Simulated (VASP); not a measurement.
Set up this calculation in VASP 6.6.1, as the native input.

```yaml
Task: single point
Functional: PBEsol
Potentials_or_basis: VASP PAW PBE potentials, release 64 (Ra_sv, B)
Cutoff: 500 eV
k_mesh: 6 × 6 × 4
Occupations: gaussian, width 0.05 eV
Spin: no spin polarisation
Dipole_correction: no
Further_INCAR_settings: ALGO = Normal; EDIFF = 1e-06; NBANDS = 14
```

The structure of RaB lies in POSCAR:

```
RaB
1.0
    4.3681304326      0.0000000000      0.0000000000
   -2.1840652163      3.7829119217      0.0000000000
    0.0000000000      0.0000000000      3.8900349392
Ra B
1 1
Direct
    0.0000000000      0.0000000000      0.0000000000
    0.6666666667      0.3333333333      0.5000000000
```

These files were run (other wordings do the same):

INCAR

```
SYSTEM = RaB
  ALGO = Normal
  EDIFF = 1E-6
  ENCUT = 500
  GGA = PS
  GGA_COMPAT = .FALSE.
  ISIF = 2
  ISMEAR = 0
  LASPH = .TRUE.
  LCHARG = .TRUE.
  LELF = .TRUE.
  LREAL = .FALSE.
  LVHAR = .TRUE.
  LWAVE = .FALSE.
  NBANDS = 14
  NELM = 120
  PREC = Accurate
  SIGMA = 0.05
```

KPOINTS

```
k-points
0
G
  6 6 4
  0 0 0
```

Potentials or basis: VASP PAW PBE potentials, release 64 (Ra_sv, B).

The run is started by

```bash
$ cat potpaw_PBE.64/Ra_sv/POTCAR potpaw_PBE.64/B/POTCAR > POTCAR
$ mpirun -np 1 vasp_std > vasp.out
```

It gave:

```
Pressure               : -2.3 GPa
Band gap on the k mesh : zero (an odd number of electrons rules out a gap without spin polarisation)
```

Caveat: the k points lie up to 0.40 Å⁻¹ apart, too coarse for converged energies and pressures of a metal; the PAW data sets were made with another functional, which shifts forces and pressure a little; spin-orbit coupling is left out, which moves the levels of the heavy elements; an odd number of electrons without spin polarisation forces a metal; a magnetic or distorted state may lie lower.

Run time: 14 s on 1 thread of AMD EPYC 7R13 Processor (Zen 3), with other jobs on the host, peak memory 0.16 GiB.
